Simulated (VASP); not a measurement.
The system is NaCl.

```
Na Cl
1.0
     0.00000    2.80000    2.80000
     2.80000    0.00000    2.80000
     2.80000    2.80000    0.00000
Na Cl
1 1
Direct
  0.00000 0.00000 0.00000
  0.50000 0.50000 0.50000
```

* Program: VASP 6.6.1
* Task: relaxation of cell and atoms
* Functional: LDA
* Potentials or basis: VASP PAW LDA potentials, release 64 (Na_pv, Cl)
* Cutoff: 500 eV
* k mesh: 8 × 8 × 8
* Occupations: gaussian, width 0.02 eV
* Spin: no spin polarisation

At the start: pressure -2.0 GPa; volume 21.95 Å³/atom.

Question: Where does the relaxation end?

Answer: Over 4 steps the energy falls by 10.6 meV/atom and the volume is 20.39 Å³/atom (-7.1 %); space group Fm-3m (No. 225, to 0.1 Å) before and after.

The path:
```csv
step,energy change (eV),largest force (eV/Å),pressure (GPa),volume (Å³)
1,0.0000,0.0000,-2.03,43.90
2,-0.0167,0.0000,-1.00,42.16
3,-0.0211,0.0000,-0.07,40.88
4,-0.0212,0.0000,0.00,40.79
```

Final structure:
```cif
data_structure
_symmetry_space_group_name_H-M 'P 1'
_symmetry_Int_Tables_number 1
_cell_length_a 3.8637
_cell_length_b 3.8637
_cell_length_c 3.8637
_cell_angle_alpha 60.000
_cell_angle_beta 60.000
_cell_angle_gamma 60.000
_cell_volume 40.79
loop_
_atom_site_label
_atom_site_type_symbol
_atom_site_fract_x
_atom_site_fract_y
_atom_site_fract_z
_atom_site_occupancy
Na1 Na 0.00000 0.00000 0.00000 1
Cl1 Cl 0.50000 0.50000 0.50000 1
```

Timing: the LDA cell relaxation behind this (2 atoms in its input) took 54 s (wall time) on one MPI rank of Intel Xeon 8481C. The command was `mpirun -np 1 vasp_std > vasp.out`. The host was shared with other jobs.
